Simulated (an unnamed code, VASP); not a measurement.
# Two plane-wave programs on EuNbTe4

```xyz
6
Lattice="6.7687 0.0000 0.0000 -3.3844 5.8619 0.0000 0.0000 0.0000 4.7757" Properties=species:S:1:pos:R:3 pbc="T T T"
Eu    3.3844    1.9540    0.0000
Nb    0.0000    0.0000    0.0000
Te    0.0000    3.9079    0.0000
Te    1.8293    4.9641    2.3879
Te   -1.8293    4.9641    2.3879
Te    0.0000    1.7956    2.3879
```

Change from the starting cell: species swapped into the LaCuNi4 type (P-6m2, No. 187).

Alike in both runs: functional PBE; k mesh 3 × 3 × 4; occupations gaussian, width 0.1 eV; collinear spin.

The unnamed code relaxed the structure, and its values are those at the end. VASP's run is a single point on that final structure, the one shown.

|  | VASP | unnamed code |
| --- | --- | --- |
| version | VASP 6.6.1 | unnamed code |
| potentials or method | VASP PAW PBE potentials, release 64 (Eu, Nb_sv, Te) | scalar-relativistic, plane waves, PAW |
| plane-wave cutoff (eV) | 520 | 420 |
| valence electrons in the cell | 54 | 94 |

The unnamed code gave:

| Item | Value |
| --- | --- |
| gap on the k mesh at the Fermi level (eV) | none |
| pressure (GPa) | 0.1 |
| net moment per atom (μB) | 1.60 |
| size of the moment on the site where the two differ most (μB) | 7.12 |

Problem. Which values does VASP return?

Solution. gap on the k mesh at the Fermi level (eV): none; pressure (GPa): -0.1; net moment per atom (μB): 1.60; size of the moment on the site where the two differ most (μB): 6.74.

Site moments also hang on the region over which each program counts them. A gap of «none» marks a metal or a gap that the smearing closes. VASP's potentials hold 54 valence electrons a cell and the unnamed code's 94, so a difference there can come from the potentials and not from the codes.

Neither program's run includes spin-orbit coupling.

Cost of the runs:

- unnamed code: 93 s of wall time on 1 thread of an Intel Xeon 6975P-C (Granite Rapids), started by `dft run input.yaml --threads 1 --pin off --max-ram 2560MiB --backend cpu --events-out ev --progress --plain --runs-dir out`.

Each time is that of a single run on a shared host, so it is rough. The unnamed code's time covers its whole relaxation, of 6 steps. The unnamed code was a development build.
